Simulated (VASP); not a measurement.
# AlP in VASP: further runs

AlP is run at these levels: PBEsol; tasks: relaxation of the atoms.

Everything below comes from runs of VASP 6.6.1. Logs are shortened: lines on timing, memory, paths and dates and some standing lists are left out, and cuts for length are marked.

### Step 1. The cell of the first run

The cell holds a slab with vacuum, 16 atoms: a = 3.868 Å, b = 10.941 Å, c = 20.802 Å, α = 90.00°, β = 90.00°, γ = 90.00°.

### Step 2. Relaxation of the atoms, PBEsol

INCAR reads:

```
SYSTEM = AlP
  ALGO = Normal
  DIPOL = 0.5 0.5 0.500
  EDIFF = 1E-7
  EDIFFG = -0.02
  ENCUT = 450
  GGA = PS
  GGA_COMPAT = .False.
  IBRION = 2
  IDIPOL = 3
  ISIF = 2
  ISMEAR = 0
  KPAR = 4
  LASPH = .True.
  LCHARG = .False.
  LDIPOL = .True.
  LREAL = .False.
  LWAVE = .False.
  NELM = 120
  NELMDL = -8
  NELMIN = 4
  NSW = 100
  PREC = Accurate
  SIGMA = 0.05
```

KPOINTS reads:

```
k-points
0
Gamma
  7 3 1
  0 0 0
```

POSCAR reads:

```
AlP
1.0
    3.8681183878      0.0000000000      0.0000000000
    0.0000000000     10.9406909697      0.0000000000
    0.0000000000      0.0000000000     20.8021775816
Al P
8 8
Selective dynamics
Direct
    0.5000000000      0.7500000000      0.3605391777  F F F
    0.5000000000      0.2500000000      0.3605391777  F F F
    0.0000000000      0.5000000000      0.4535130592  F F F
    0.0000000000      0.0000000000      0.4535130592  F F F
    0.5000000000      0.2500000000      0.5464869408  T T T
    0.5000000000      0.7500000000      0.5464869408  T T T
    0.0000000000      0.0000000000      0.6394608223  T T T
    0.0000000000      0.5000000000      0.6394608223  T T T
    0.0000000000      0.1250000000      0.3605391777  F F F
    0.0000000000      0.6250000000      0.3605391777  F F F
    0.5000000000      0.8750000000      0.4535130592  F F F
    0.5000000000      0.3750000000      0.4535130592  F F F
    0.0000000000      0.6250000000      0.5464869408  T T T
    0.0000000000      0.1250000000      0.5464869408  T T T
    0.5000000000      0.3750000000      0.6394608223  T T T
    0.5000000000      0.8750000000      0.6394608223  T T T
```

Potentials or basis: VASP PAW PBE potentials, release 64 (Al, P).

Run with:

```
$ cat potpaw_PBE.64/Al/POTCAR potpaw_PBE.64/P/POTCAR > POTCAR
$ mpirun -np 4 vasp_std > vasp.out
```

OUTCAR:

```text
SYSTEM = AlP
   EDIFF = 1E-7
   EDIFFG = -0.02
   ENCUT = 450
   GGA = PS
   IBRION = 2
   ISIF = 2
   ISMEAR = 0
   LASPH = .True.
   LREAL = .False.
   NELM = 120
   NELMDL = -8
   NELMIN = 4
   NSW = 100
   PREC = Accurate

 ion  position               nearest neighbor table
   1  0.500  0.750  0.361-  11 2.37  10 2.37  10 2.37
   2  0.500  0.250  0.361-  12 2.37   9 2.37   9 2.37
   3  0.000  0.500  0.454-  10 2.37  12 2.37  12 2.37  13 2.37
   4  0.000  0.000  0.454-   9 2.37  11 2.37  11 2.37  14 2.37
   5  0.500  0.250  0.546-  15 2.37  14 2.37  14 2.37  12 2.37
   6  0.500  0.750  0.546-  16 2.37  13 2.37  13 2.37  11 2.37
   7  0.000  0.000  0.639-  14 2.37  16 2.37  16 2.37
   8  0.000  0.500  0.639-  13 2.37  15 2.37  15 2.37
   9  0.000  0.125  0.361-   4 2.37   2 2.37   2 2.37
  10  0.000  0.625  0.361-   3 2.37   1 2.37   1 2.37
  11  0.500  0.875  0.454-   1 2.37   4 2.37   4 2.37   6 2.37
  12  0.500  0.375  0.454-   2 2.37   3 2.37   3 2.37   5 2.37
  13  0.000  0.625  0.546-   8 2.37   6 2.37   6 2.37   3 2.37
  14  0.000  0.125  0.546-   7 2.37   5 2.37   5 2.37   4 2.37
  15  0.500  0.375  0.639-   5 2.37   8 2.37   8 2.37
  16  0.500  0.875  0.639-   6 2.37   7 2.37   7 2.37
[... 8 lines left out ...]
 A1 = (   3.8681183878,   0.0000000000,   0.0000000000)
 A2 = (   0.0000000000,  10.9406909697,   0.0000000000)
 A3 = (   0.0000000000,   0.0000000000,  20.8021775816)

Analysis of symmetry for initial positions (statically):
=====================================================================
 Subroutine PRICEL returns following result:

  LATTYP: Found a simple orthorhombic cell.
 ALAT       =     3.8681183878
 B/A-ratio  =     1.4142135624
 C/A-ratio  =     5.3778544233
[... 12 lines left out ...]
 Subroutine GETGRP returns: Found  4 space group operations
 (whereof  2 operations were pure point group operations)
 out of a pool of  8 trial point group operations.

The static configuration has the point symmetry C_1h.
 The point group associated with its full space group is C_2v.

Analysis of symmetry for dynamics (positions and initial velocities):
=====================================================================
 Subroutine PRICEL returns following result:

  LATTYP: Found a simple orthorhombic cell.
 ALAT       =     3.8681183878
 B/A-ratio  =     1.4142135624
 C/A-ratio  =     5.3778544233
[... 12 lines left out ...]
 Subroutine GETGRP returns: Found  4 space group operations
 (whereof  2 operations were pure point group operations)
 out of a pool of  8 trial point group operations.

The dynamic configuration has the point symmetry C_1h.
 The point group associated with its full space group is C_2v.

Analysis of constrained symmetry for selective dynamics:
=====================================================================
 Subroutine PRICEL returns following result:

  LATTYP: Found a simple orthorhombic cell.
 ALAT       =     3.8681183878
 B/A-ratio  =     1.4142135624
 C/A-ratio  =     5.3778544233
[... 12 lines left out ...]
 Subroutine GETGRP returns: Found  2 space group operations
 (whereof  2 operations were pure point group operations)
 out of a pool of  8 trial point group operations.

The constrained configuration has the point symmetry C_1h.

 Subroutine INISYM returns: Found  2 space group operations
 (whereof  2 operations are pure point group operations),
 and found     2 'primitive' translations

----------------------------------------------------------------------------------------

                                     Primitive cell

  volume of cell :     440.1729

  direct lattice vectors                    reciprocal lattice vectors
     3.868118388  0.000000000  0.000000000     0.258523628  0.000000000  0.000000000
     0.000000000  5.470345485  0.000000000     0.000000000  0.182803811  0.000000000
     0.000000000  0.000000000 20.802177582     0.000000000  0.000000000  0.048071890

  length of vectors
     3.868118388  5.470345485 20.802177582     0.258523628  0.182803811  0.048071890

  position of ions in fractional coordinates (direct lattice)
     0.500000000  0.500000000  0.360539178
     0.000000000  1.000000000  0.453513059
     0.500000000  0.500000000  0.546486941
     0.000000000  0.000000000  0.639460822
     0.000000000  0.250000000  0.360539178
     0.500000000  0.750000000  0.453513059
     0.000000000  0.250000000  0.546486941
     0.500000000  0.750000000  0.639460822

  ion indices of the primitive-cell ions
   primitive index   ion index
                 1           1
                 2           3
                 3           6
                 4           7
                 5          10
                 6          11
                 7          13
                 8          16

----------------------------------------------------------------------------------------

 KPOINTS: k-points

Automatic generation of k-mesh.
 Grid dimensions read from file:
[... 55 lines left out ...]
   ISYM   =      2    0-nonsym 1-usesym 2-fastsym
   POTIM  = 0.5000    time-step for ionic-motion
   TEBEG  =    0.0;   TEEND  =   0.0 temperature during run
   PSTRESS=    0.0 pullay stress
   NELECT =      64.0000    total number of electrons
   NUPDOWN=      -1.0000    fix difference up-down
   EMIN   =  10.00;   EMAX   =-10.00  energy-range for DOS
   EFERMI =   0.00;   METHOD = LEGACY
   ISMEAR =     0;   SIGMA  =   0.05  broadening in eV -4-tet -1-fermi 0-gaus
   EFERMI_NEDOS =   21; number of points for ismear=-14 and -15
   IALGO  =     38    algorithm
   IMIX   =      4    mixing-type and parameters
     AMIX     =   0.40;   BMIX     =  1.00
     AMIX_MAG =   1.60;   BMIX_MAG =  1.00
  volume/ion in A,a.u.               =      55.02       371.30
  Fermi-wavevector in a.u.,A,eV,Ry     =   0.683256  1.291167  6.351735  0.466839
  Thomas-Fermi vector in A             =   1.762567
   LORBIT       =      0    0 simple, 1 ext, 2 COOP (PROOUT), +10 PAW based schemes
   GGA     = PS    functional components
   LHFCALC =     F    Hartree Fock is set to
   AEXX    =    0.0000 exact exchange contribution
   IVDW    =     0    specifies the selected vdW correction
   LEPSILON=     F    determine dielectric tensor
   LRPA    =     F    only Hartree local field effects (RPA)
 conjugate gradient relaxation of ions
 non-spin polarized calculation
 Gauss-broadening in eV      SIGMA  =   0.05
  energy-cutoff  :      450.00
  volume of cell :      880.35
 maximum number of plane-waves:     19124
 NGX is ok and might be reduce to    28

--------------------------------------- Ionic step        1  -------------------------------------------

 number of electron      64.0000006 magnetization

 dipolmoment           0.000000      0.000000     -0.000000 electrons x Angstroem

 Free energy of the ion-electron system (eV)
  ---------------------------------------------------
  ext. energy  EPLUGINS =         0.00000000
  ---------------------------------------------------
  free energy    TOTEN  =       -80.10218694 eV

  energy without entropy =      -80.10218694  energy(sigma->0) =      -80.10218694

------------------------ aborting loop because EDIFF is reached ----------------------------------------

 vacuum level on the upper side and lower side of the slab       (xc-potential included)        -0.055        -0.055

  FORCE on cell =-STRESS in cart. coord.  units (eV):
  Direction    XX          YY          ZZ          XY          YZ          ZX
  --------------------------------------------------------------------------------------
  -------------------------------------------------------------------------------------
  Total       -6.1943951     -7.4997222     -2.3472685      0.0000000     -0.0000009      0.0000000
  in kB      -11.2734327    -13.6490508     -4.2718899      0.0000000     -0.0000017      0.0000000
  external PRESSURE =      -9.7314578 kB  Pullay stress =       0.0000000 kB
[... 131 lines left out ...]
  FREE ENERGIE OF THE ION-ELECTRON SYSTEM (eV)
  ---------------------------------------------------
  free  energy   TOTEN  =       -80.8802762332 eV

  energy  without entropy=      -80.8802762332  energy(sigma->0) =      -80.88027623

[... ionic steps 4 to 21 ...]

--------------------------------------- Ionic step       22  -------------------------------------------

 number of electron      64.0000009 magnetization

------------------------ aborting loop because EDIFF is reached ----------------------------------------
[... 95 lines left out ...]
--------------------------------------- Ionic step       24  -------------------------------------------

 number of electron      64.0000010 magnetization

 dipolmoment           0.000000      0.000000      0.111864 electrons x Angstroem

 Free energy of the ion-electron system (eV)
  ---------------------------------------------------
  ext. energy  EPLUGINS =         0.00000000
  ---------------------------------------------------
  free energy    TOTEN  =       -81.37434429 eV

  energy without entropy =      -81.37434429  energy(sigma->0) =      -81.37434429

 E-fermi :  -1.2563     XC(G=0):  -4.1780

 val. band max:       -1.5144283069   @ k =   0.2857   0.0000   0.0000
 cond. band min:      -0.4877505576   @ k =   0.4286   0.0000   0.0000
 fundamental gap:      1.0266777493
 Fermi energy:        -1.2562964842

 k-point     1 :       0.0000    0.0000    0.0000
  band No.  band energies     occupation
      1     -12.8657      2.00000
      2     -12.0673      2.00000
      3     -12.0566      2.00000
      4     -11.8446      2.00000
      5     -11.4093      2.00000
      6     -11.1001      2.00000
[... 341 lines left out ...]
     40       1.7003      0.00000
     41       2.0092      0.00000

------------------------ aborting loop because EDIFF is reached ----------------------------------------

 vacuum level on the upper side and lower side of the slab       (xc-potential included)         0.212        -0.250

  FORCE on cell =-STRESS in cart. coord.  units (eV):
  Direction    XX          YY          ZZ          XY          YZ          ZX
  --------------------------------------------------------------------------------------
  -------------------------------------------------------------------------------------
  Total       -4.7547971     -4.4449854     -1.2809280      0.0000000      2.8402581      0.0000000
  in kB       -8.6534496     -8.0896105     -2.3312132      0.0000000      5.1691018      0.0000000
  external PRESSURE =      -6.3580911 kB  Pullay stress =       0.0000000 kB
[... 31 lines left out ...]
  FREE ENERGIE OF THE ION-ELECTRON SYSTEM (eV)
  ---------------------------------------------------
  free  energy   TOTEN  =       -81.3743442933 eV

  energy  without entropy=      -81.3743442933  energy(sigma->0) =      -81.37434429

 reached required accuracy - stopping structural energy minimisation

 vacuum level on the upper side and lower side of the slab         3.885         3.415
```

Wall time 68 min (4 MPI ranks of Oxide Virtual Turin-like, shared host); peak memory 0.84 GiB.

What came out:

- Free energy: -81.3743 eV
- Energy gained by relaxing: 79.5 meV/atom
- Ionic steps: 24
- Band gap on the k mesh: 1.03 eV

Step by step:
```tsv
step	energy change (eV)	largest force on free atoms (eV/Å)	pressure (GPa)
1	0.0000	1.9282	-0.97
2	-0.4560	1.3711	-0.85
3	-0.7781	0.9693	-0.66
4	-0.7869	1.0308	-0.64
5	-1.0745	0.5596	-0.74
6	-1.1952	0.4278	-0.84
7	-1.2160	0.2985	-0.86
8	-1.2173	0.2279	-0.86
9	-1.2317	0.1295	-0.85
10	-1.2351	0.2106	-0.85
11	-1.2452	0.1318	-0.79
12	-1.2523	0.2336	-0.68
13	-1.2590	0.1472	-0.65
14	-1.2656	0.1193	-0.58
15	-1.2678	0.0621	-0.58
16	-1.2680	0.0847	-0.58
17	-1.2691	0.0580	-0.59
18	-1.2696	0.0659	-0.59
19	-1.2703	0.0426	-0.60
20	-1.2708	0.0931	-0.62
21	-1.2713	0.0701	-0.62
22	-1.2718	0.0461	-0.64
23	-1.2721	0.0242	-0.64
24	-1.2722	0.0173	-0.64
```

Final structure:
```cif
data_structure
_symmetry_space_group_name_H-M 'P 1'
_symmetry_Int_Tables_number 1
_cell_length_a 3.8681
_cell_length_b 10.9407
_cell_length_c 20.8022
_cell_angle_alpha 90.000
_cell_angle_beta 90.000
_cell_angle_gamma 90.000
_cell_volume 880.35
loop_
_atom_site_label
_atom_site_type_symbol
_atom_site_fract_x
_atom_site_fract_y
_atom_site_fract_z
_atom_site_occupancy
Al1 Al 0.50000 0.75000 0.36054 1
Al2 Al 0.50000 0.25000 0.36054 1
Al3 Al 0.00000 0.50000 0.45351 1
Al4 Al 0.00000 0.00000 0.45351 1
Al5 Al 0.50000 0.25020 0.55013 1
Al6 Al 0.50000 0.75020 0.55013 1
Al7 Al 0.00000 0.96340 0.61746 1
Al8 Al 0.00000 0.46340 0.61746 1
P1 P 0.00000 0.12500 0.36054 1
P2 P 0.00000 0.62500 0.36054 1
P3 P 0.50000 0.87500 0.45351 1
P4 P 0.50000 0.37500 0.45351 1
P5 P 0.00000 0.62666 0.54667 1
P6 P 0.00000 0.12666 0.54667 1
P7 P 0.50000 0.36125 0.64723 1
P8 P 0.50000 0.86125 0.64723 1
```

Caveat: the PAW data sets were made with another functional, which shifts forces and pressure a little.

### Step 3. Relaxation of the atoms, PBEsol

INCAR reads:

```
ALGO     = Normal         # electronic algorithm
DIPOL    = 0.5 0.5 0.500
EDIFF    = 1E-7           # SCF threshold, eV
EDIFFG   = -0.02          # ionic threshold
ENCUT    = 450            # plane-wave cutoff, eV
GGA      = PS             # functional
GGA_COMPAT= False        
IBRION   = 2              # ionic algorithm
IDIPOL   = 3            
ISIF     = 2              # what is computed and relaxed
ISMEAR   = 0              # smearing method
KPAR     = 4            
LASPH    = True           # aspherical terms in the spheres
LCHARG   = False          # write CHGCAR
LDIPOL   = True         
LREAL    = False          # projectors in reciprocal space
LWAVE    = False          # write WAVECAR
NELM     = 120            # most SCF steps
NELMDL   = -8           
NELMIN   = 4            
NSW      = 100            # ionic steps
PREC     = Accurate       # precision mode
SIGMA    = 0.05           # smearing width, eV
```

KPOINTS reads:

```
k-points
0
Gamma
  4 5 1
```

POSCAR reads:

```
AlP
1.0
    7.7362367707      0.0000000000      0.0000000000
    0.0000000000      5.4703454814      0.0000000000
    0.0000000000      0.0000000000     20.8021775780
Al P
8 8
Selective dynamics
Direct
    0.2500000000      0.5000000000      0.3605391778  F F F
    0.7500000000      0.5000000000      0.3605391778  F F F
    0.5000000000      0.0000000000      0.4535130593  F F F
    0.0000000000      0.0000000000      0.4535130593  F F F
    0.7500000000      0.5000000000      0.5464869407  T T T
    0.2500000000      0.5000000000      0.5464869407  T T T
    0.0000000000      0.0000000000      0.6394608222  T T T
    0.5000000000      0.0000000000      0.6394608222  T T T
    0.5000000000      0.2500000000      0.3605391778  F F F
    0.0000000000      0.2500000000      0.3605391778  F F F
    0.7500000000      0.7500000000      0.4535130593  F F F
    0.2500000000      0.7500000000      0.4535130593  F F F
    0.0000000000      0.2500000000      0.5464869407  T T T
    0.5000000000      0.2500000000      0.5464869407  T T T
    0.2500000000      0.7500000000      0.6394608222  T T T
    0.7500000000      0.7500000000      0.6394608222  T T T
```

Potentials or basis: VASP PAW PBE potentials, release 64 (Al, P).

Run with:

```
$ cat potpaw_PBE.64/Al/POTCAR potpaw_PBE.64/P/POTCAR > POTCAR
$ mpirun -np 4 vasp_std > vasp.out
```

Run time: 37 min. Hardware: 4 MPI ranks of Oxide Virtual Turin-like, shared host; peak memory 0.83 GiB.

It converged, with:

| Quantity | Value |
| --- | --- |
| Free energy | -81.3779 eV |
| Energy gained by relaxing | 79.6 meV/atom |
| Ionic steps | 24 |
| Band gap on the k mesh | 1.08 eV |

The path:
| step | energy change (eV) | largest force on free atoms (eV/Å) | pressure (GPa) |
| --- | --- | --- | --- |
| 1 | 0.0000 | 1.9288 | -0.97 |
| 2 | -0.4562 | 1.3715 | -0.85 |
| 3 | -0.7787 | 0.9697 | -0.66 |
| 4 | -0.7875 | 1.0312 | -0.64 |
| 5 | -1.0752 | 0.5596 | -0.74 |
| 6 | -1.1959 | 0.4267 | -0.84 |
| 7 | -1.2168 | 0.2978 | -0.86 |
| 8 | -1.2180 | 0.2285 | -0.86 |
| 9 | -1.2324 | 0.1291 | -0.85 |
| 10 | -1.2358 | 0.2104 | -0.85 |
| 11 | -1.2458 | 0.1316 | -0.79 |
| 12 | -1.2531 | 0.2333 | -0.68 |
| 13 | -1.2597 | 0.1473 | -0.65 |
| 14 | -1.2663 | 0.1191 | -0.58 |
| 15 | -1.2684 | 0.0623 | -0.58 |
| 16 | -1.2687 | 0.0853 | -0.58 |
| 17 | -1.2698 | 0.0581 | -0.59 |
| 18 | -1.2703 | 0.0654 | -0.59 |
| 19 | -1.2710 | 0.0423 | -0.60 |
| 20 | -1.2715 | 0.0932 | -0.62 |
| 21 | -1.2720 | 0.0705 | -0.62 |
| 22 | -1.2725 | 0.0465 | -0.64 |
| 23 | -1.2728 | 0.0245 | -0.64 |
| 24 | -1.2728 | 0.0175 | -0.64 |

Final structure:
```
Al P
1.0
     7.73624    0.00000    0.00000
     0.00000    5.47035    0.00000
     0.00000    0.00000   20.80218
Al P
8 8
Direct
  0.25000 0.50000 0.36054
  0.75000 0.50000 0.36054
  0.50000 0.00000 0.45351
  0.00000 0.00000 0.45351
  0.75000 0.50040 0.55014
  0.25000 0.50040 0.55014
  0.00000 0.92678 0.61747
  0.50000 0.92678 0.61747
  0.50000 0.25000 0.36054
  0.00000 0.25000 0.36054
  0.75000 0.75000 0.45351
  0.25000 0.75000 0.45351
  0.00000 0.25330 0.54667
  0.50000 0.25330 0.54667
  0.25000 0.72247 0.64725
  0.75000 0.72247 0.64725
```

Levels at points of the mesh, in eV from the valence-band top:
```
           k point  band 29  band 30  band 31  band 32  band 33  band 34  band 35  band 36
(0.00, 0.00, 0.00)    -0.50    -0.14    -0.14    -0.13     1.08     1.13     1.32     1.76
(0.50, 0.00, 0.00)    -0.79    -0.79    -0.21    -0.21     1.46     1.46     2.18     2.18
```

Caveat: the PAW data sets were made with another functional, which shifts forces and pressure a little.
